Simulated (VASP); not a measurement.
# CoBrO (Pmmn) in VASP: single point with PBEsol

Aim: the single point of CoBrO with PBEsol.

Program: VASP 6.6.1. These are calculated values, not measurements. Logs are shortened: lines on timing, memory, paths and dates and some standing lists are left out, and cuts for length are marked.

### 1 The cell of the first run

The structure is orthorhombic, space group Pmmn (No. 59). The conventional cell has a = 3.396 Å, b = 3.688 Å, c = 8.305 Å, α = 90.00°, β = 90.00°, γ = 90.00°. Co (site symmetry mm2) has 4 O at 1.90 to 2.19 Å and 2 Br at 2.48 Å within 2.5 Å. Within 2.5 Å of O (site symmetry mm2) lie 4 Co at 1.90 to 2.19 Å. Br (site symmetry mm2) has 2 Co at 2.48 Å and 5 O at 3.18 to 3.38 Å and 2 Br at 3.40 Å within 3.4 Å.

### 2 Single point, PBEsol

INCAR

```
SYSTEM = CoBrO
PREC     = Accurate       ! precision mode
ENCUT    = 700            ! plane-wave cutoff, eV
EDIFF    = 1E-6           ! SCF threshold, eV
ISMEAR   = -1             ! smearing method
SIGMA    = 0.1            ! smearing width, eV
LREAL    = .False.        ! projectors in reciprocal space
LASPH    = .True.         ! aspherical terms in the spheres
NELM     = 120            ! most SCF steps
ALGO     = Normal         ! electronic algorithm
ISIF     = 2              ! what is computed and relaxed
LWAVE    = .False.        ! write WAVECAR
LCHARG   = .True.         ! write CHGCAR
GGA      = PS             ! functional
LELF     = .True.         ! ELF
LVHAR    = .True.       
NBANDS   = 39             ! bands
GGA_COMPAT= .False.
```

KPOINTS

```
regular mesh
0
Gamma
  5 5 2
  0 0 0
```

POSCAR

```
CoBrO
1.0
    3.6876610800      0.0000000000      0.0000000000
    0.0000000000      3.3955302700      0.0000000000
    0.0000000000      0.0000000000      8.3052698700
Co O Br
2 2 2
Direct
    0.2500000000      0.7500000000      0.1108000000
    0.7500000000      0.2500000000      0.8892000000
    0.2500000000      0.2500000000      0.9450000000
    0.7500000000      0.7500000000      0.0550000000
    0.2500000000      0.2500000000      0.3280000000
    0.7500000000      0.7500000000      0.6720000000
```

Potentials or basis: VASP PAW PBE potentials, release 64 (Co_sv, O, Br).

Launch:

```console
$ cat potpaw_PBE.64/Co_sv/POTCAR potpaw_PBE.64/O/POTCAR potpaw_PBE.64/Br/POTCAR > POTCAR
$ mpirun -np 1 vasp_std > vasp.out
```

OUTCAR:

```text
SYSTEM = CoBrO
   PREC = Accurate
   ENCUT = 700
   EDIFF = 1E-6
   ISMEAR = -1
   LREAL = .False.
   LASPH = .True.
   NELM = 120
   ISIF = 2
   GGA = PS

 ion  position               nearest neighbor table
   1  0.250  0.750  0.111-   4 1.90   4 1.90   3 2.19   3 2.19   5 2.48   5 2.48
   2  0.750  0.250  0.889-   3 1.90   3 1.90   4 2.19   4 2.19   6 2.48   6 2.48
   3  0.250  0.250  0.945-   2 1.90   2 1.90   1 2.19   1 2.19
   4  0.750  0.750  0.055-   1 1.90   1 1.90   2 2.19   2 2.19
   5  0.250  0.250  0.328-   1 2.48   1 2.48
   6  0.750  0.750  0.672-   2 2.48   2 2.48

  LATTYP: Found a simple orthorhombic cell.
 ALAT       =     3.3955302700
 B/A-ratio  =     1.0860339290
 C/A-ratio  =     2.4459419324

  Lattice vectors:

 A1 = (   0.0000000000,  -3.3955302700,   0.0000000000)
 A2 = (   3.6876610800,   0.0000000000,   0.0000000000)
 A3 = (   0.0000000000,   0.0000000000,   8.3052698700)

Analysis of symmetry for initial positions (statically):
=====================================================================
 Subroutine PRICEL returns:
 Original cell was already a primitive cell.

 Routine SETGRP: Setting up the symmetry group for a
 simple orthorhombic supercell.

 Subroutine GETGRP returns: Found  8 space group operations
 (whereof  2 operations were pure point group operations)
 out of a pool of  8 trial point group operations.

The static configuration has the point symmetry S_2 .
 The point group associated with its full space group is D_2h.

Analysis of symmetry for dynamics (positions and initial velocities):
=====================================================================
 Subroutine PRICEL returns:
 Original cell was already a primitive cell.

 Routine SETGRP: Setting up the symmetry group for a
 simple orthorhombic supercell.

 Subroutine GETGRP returns: Found  8 space group operations
 (whereof  2 operations were pure point group operations)
 out of a pool of  8 trial point group operations.

The dynamic configuration has the point symmetry S_2 .
 The point group associated with its full space group is D_2h.

 Subroutine INISYM returns: Found  8 space group operations
 (whereof  2 operations are pure point group operations),
 and found     1 'primitive' translations

----------------------------------------------------------------------------------------

                                     Primitive cell

  volume of cell :     103.9950

  direct lattice vectors                    reciprocal lattice vectors
     3.687661080  0.000000000  0.000000000     0.271174595  0.000000000  0.000000000
     0.000000000  3.395530270  0.000000000     0.000000000  0.294504811  0.000000000
     0.000000000  0.000000000  8.305269870     0.000000000  0.000000000  0.120405479

  length of vectors
     3.687661080  3.395530270  8.305269870     0.271174595  0.294504811  0.120405479

  position of ions in fractional coordinates (direct lattice)
     0.250000000  0.750000000  0.110800000
     0.750000000  0.250000000  0.889200000
     0.250000000  0.250000000  0.945000000
     0.750000000  0.750000000  0.055000000
     0.250000000  0.250000000  0.328000000
     0.750000000  0.750000000  0.672000000

  ion indices of the primitive-cell ions
   primitive index   ion index
                 1           1
                 2           2
                 3           3
                 4           4
                 5           5
                 6           6

----------------------------------------------------------------------------------------

 KPOINTS: regular mesh

Automatic generation of k-mesh.
 Grid dimensions read from file:
 generate k-points for:    5    5    2

 Generating k-lattice:

  Cartesian coordinates                     Fractional coordinates (reciprocal lattice)
     0.054234919  0.000000000  0.000000000     0.200000000  0.000000000  0.000000000
     0.000000000  0.058900962  0.000000000     0.000000000  0.200000000  0.000000000
     0.000000000  0.000000000  0.060202740     0.000000000  0.000000000  0.500000000

  Length of vectors
     0.054234919  0.058900962  0.060202740

  Shift w.r.t. Gamma in fractional coordinates (k-lattice)
     0.000000000  0.000000000  0.000000000

 Subroutine IBZKPT returns following result:
 ===========================================

 Found     18 irreducible k-points:

 Following reciprocal coordinates:
            Coordinates               Weight
  0.000000  0.000000  0.000000      1.000000
  0.200000  0.000000  0.000000      2.000000
  0.400000  0.000000  0.000000      2.000000
  0.000000  0.200000  0.000000      2.000000
  0.200000  0.200000  0.000000      4.000000
  0.400000  0.200000  0.000000      4.000000
[... 10 lines left out ...]
  0.200000  0.400000  0.500000      4.000000
  0.400000  0.400000  0.500000      4.000000
   k-points           NKPTS =     18   k-points in BZ     NKDIM =     18   number of bands    NBANDS=     39
   number of dos      NEDOS =    301   number of ions     NIONS =      6
   total plane-waves  NPLWV =  69120
   dimension x,y,z NGX =    32 NGY =   30 NGZ =   72
   dimension x,y,z NGXF=    64 NGYF=   60 NGZF=  144
   ions per type =               2   2   2
   NGX,Y,Z   is equivalent  to a cutoff of  14.43, 14.69, 14.41 a.u.
   NGXF,Y,Z  is equivalent  to a cutoff of  28.85, 29.38, 28.82 a.u.
 SYSTEM =  CoBrO
   PREC   = accura    normal or accurate (medium, high low for compatibility)
   ISTART =      0    job   : 0-new  1-cont  2-samecut
   ICHARG =      2    charge: 1-file 2-atom 10-const
   ISPIN  =      1    spin polarized calculation?
   LNONCOLLINEAR =      F non collinear calculations
   LSORBIT =      F    spin-orbit coupling
   LASPH  =      T    aspherical Exc in radial PAW
   ENCUT  =  700.0 eV  51.45 Ry    7.17 a.u.   7.96  7.33 17.92*2*pi/ulx,y,z
   NELM   =    120;   NELMIN=  2; NELMDL= -5     # of ELM steps
   EDIFF  = 0.1E-05   stopping-criterion for ELM
   LREAL  =      F    real-space projection
   EDIFFG = 0.1E-04   stopping-criterion for IOM
   NSW    =      0    number of steps for IOM
   IBRION =     -1    ionic relax: 0-MD 1-quasi-New 2-CG
   NFREE  =      0    steps in history (QN), initial steepest desc. (CG)
   ISIF   =      2    stress and relaxation
   ISYM   =      2    0-nonsym 1-usesym 2-fastsym
   POTIM  = 0.5000    time-step for ionic-motion
   TEBEG  =    0.0;   TEEND  =   0.0 temperature during run
   PSTRESS=    0.0 pullay stress
   NELECT =      60.0000    total number of electrons
   NUPDOWN=      -1.0000    fix difference up-down
   EMIN   =  10.00;   EMAX   =-10.00  energy-range for DOS
   EFERMI =   0.00;   METHOD = LEGACY
   ISMEAR =    -1;   SIGMA  =   0.10  broadening in eV -4-tet -1-fermi 0-gaus
   EFERMI_NEDOS =   21; number of points for ismear=-14 and -15
   IALGO  =     38    algorithm
   IMIX   =      4    mixing-type and parameters
     AMIX     =   0.40;   BMIX     =  1.00
     AMIX_MAG =   1.60;   BMIX_MAG =  1.00
  volume/ion in A,a.u.               =      17.33       116.97
  Fermi-wavevector in a.u.,A,eV,Ry     =   1.362870  2.575451 25.271664  1.857415
  Thomas-Fermi vector in A             =   2.489322
   LORBIT       =      0    0 simple, 1 ext, 2 COOP (PROOUT), +10 PAW based schemes
   GGA     = PS    functional components
   LHFCALC =     F    Hartree Fock is set to
   AEXX    =    0.0000 exact exchange contribution
   IVDW    =     0    specifies the selected vdW correction
   LEPSILON=     F    determine dielectric tensor
   LRPA    =     F    only Hartree local field effects (RPA)
 non-spin polarized calculation
  energy-cutoff  :      700.00
  volume of cell :      103.99
 maximum number of plane-waves:      4396
 NGX is ok and might be reduce to    32
   NGX = 15   NGY = 15   NGZ = 35

 number of electron      60.0000026 magnetization

 Free energy of the ion-electron system (eV)
  ---------------------------------------------------
  ext. energy  EPLUGINS =         0.00000000
  ---------------------------------------------------
  free energy    TOTEN  =       -32.97755403 eV

  energy without entropy =      -32.79504608  energy(sigma->0) =      -32.88630006

 E-fermi :   3.2411     XC(G=0): -10.0717

 val. band max:        3.2409948936   @ k =   0.2000   0.4000   0.5000
 cond. band min:       3.2493303896   @ k =   0.0000   0.4000   0.0000
 fundamental gap:      0.0083354960
 Fermi energy:         3.2411349085

 k-point     1 :       0.0000    0.0000    0.0000
  band No.  band energies     occupation
      1     -91.5356      2.00000
      2     -91.5340      2.00000
      3     -55.1007      2.00000
      4     -55.0920      2.00000
      5     -54.9111      2.00000
      6     -54.9017      2.00000
[... 31 lines left out ...]
     38      10.9915      0.00000
     39      11.8113      0.00000

 k-point     2 :       0.2000    0.0000    0.0000
  band No.  band energies     occupation
      1     -91.5354      2.00000
      2     -91.5341      2.00000
      3     -55.1009      2.00000
      4     -55.0939      2.00000
      5     -54.9101      2.00000
      6     -54.9026      2.00000
[... 31 lines left out ...]
     38      11.5075      0.00000
     39      12.1021      0.00000

 k-point     3 :       0.4000    0.0000    0.0000
  band No.  band energies     occupation
      1     -91.5350      2.00000
      2     -91.5345      2.00000
      3     -55.1002      2.00000
      4     -55.0977      2.00000
      5     -54.9075      2.00000
      6     -54.9046      2.00000
[... 31 lines left out ...]
     38      11.6921      0.00000
     39      12.5859      0.00000

 k-point     4 :       0.0000    0.2000    0.0000
  band No.  band energies     occupation
      1     -91.5353      2.00000
      2     -91.5340      2.00000
      3     -55.0997      2.00000
      4     -55.0928      2.00000
      5     -54.9100      2.00000
      6     -54.9025      2.00000
[... 31 lines left out ...]
     38      11.3408      0.00000
     39      12.6062      0.00000
[... 502 lines left out ...]
     38      11.7785      0.00000
     39      12.8962      0.00000

 k-point    17 :       0.2000    0.4000    0.5000
  band No.  band energies     occupation
      1     -91.5348      2.00000
      2     -91.5344      2.00000
      3     -55.0982      2.00000
      4     -55.0960      2.00000
      5     -54.9072      2.00000
      6     -54.9049      2.00000
[... 31 lines left out ...]
     38      11.5058      0.00000
     39      12.2147      0.00000

 k-point    18 :       0.4000    0.4000    0.5000
  band No.  band energies     occupation
      1     -91.5346      2.00000
      2     -91.5345      2.00000
      3     -55.0990      2.00000
      4     -55.0983      2.00000
      5     -54.9063      2.00000
      6     -54.9054      2.00000
[... 31 lines left out ...]
     38      10.3459      0.00000
     39      11.5869      0.00000

------------------------ aborting loop because EDIFF is reached ----------------------------------------

  FORCE on cell =-STRESS in cart. coord.  units (eV):
  Direction    XX          YY          ZZ          XY          YZ          ZX
  --------------------------------------------------------------------------------------
  -------------------------------------------------------------------------------------
  Total       -6.8147403     -9.8094729     -9.7359383      0.0000000      0.0000000      0.0000000
  in kB     -104.9899043   -151.1276387   -149.9947434      0.0000000      0.0000000      0.0000000
  external PRESSURE =    -135.3707622 kB  Pullay stress =       0.0000000 kB

 VOLUME and BASIS-vectors are now :
 -----------------------------------------------------------------------------
  energy-cutoff  :      700.00
  volume of cell :      103.99
      direct lattice vectors                 reciprocal lattice vectors
     3.687661080  0.000000000  0.000000000     0.271174595  0.000000000  0.000000000
     0.000000000  3.395530270  0.000000000     0.000000000  0.294504811  0.000000000
     0.000000000  0.000000000  8.305269870     0.000000000  0.000000000  0.120405479

 POSITION                                       TOTAL-FORCE (eV/Angst)
 -----------------------------------------------------------------------------------
      0.92192      2.54665      0.92022         0.000000     -0.000000     -0.506820
      2.76575      0.84888      7.38505         0.000000      0.000000      0.506820
      0.92192      0.84888      7.84848         0.000000     -0.000000      0.722253
      2.76575      2.54665      0.45679         0.000000      0.000000     -0.722253
      0.92192      0.84888      2.72413         0.000000      0.000000     -1.422371
      2.76575      2.54665      5.58114         0.000000      0.000000      1.422371
 -----------------------------------------------------------------------------------
    total drift:                                0.000000     -0.000000      0.000000

  FREE ENERGIE OF THE ION-ELECTRON SYSTEM (eV)
  ---------------------------------------------------
  free  energy   TOTEN  =       -32.9775540324 eV

  energy  without entropy=      -32.7950460830  energy(sigma->0) =      -32.88630006
```

Run time: 1.7 min. Hardware: 1 thread of Intel Xeon Platinum 8488C (Sapphire Rapids), shared host; peak memory 0.3 GiB.

What came out:

| Quantity | Value |
| --- | --- |
| Free energy | -32.9776 eV |
| Pressure | -13.5 GPa |
| Largest force | 1.422 eV/Å |
| Band gap on the k mesh | zero (bands 30 and 31 overlap by 0.33 eV) |

Forces on the atoms (eV/Å):
```
Co   0.000  0.000 -0.507
Co   0.000  0.000  0.507
O    0.000  0.000  0.722
O    0.000  0.000 -0.722
Br   0.000  0.000 -1.422
Br   0.000  0.000  1.422
```

Stress tensor (GPa, compression positive):
```
-10.50   0.00   0.00
  0.00 -15.11   0.00
  0.00   0.00 -15.00
```

Caveat: the k points lie up to 0.38 Å⁻¹ apart; the PAW data sets were made with another functional, which shifts forces and pressure a little; this functional lacks dispersion, which binds layers or chains, so the pressure and a relaxed spacing across them are unreliable; the run has no spin polarisation; semilocal functionals often make such compounds metallic where correlation or magnetic order opens a gap, which also shifts bond lengths. With open d or f shells a metallic result of PBEsol can be an artefact of self-interaction; +U or a hybrid may open a gap.
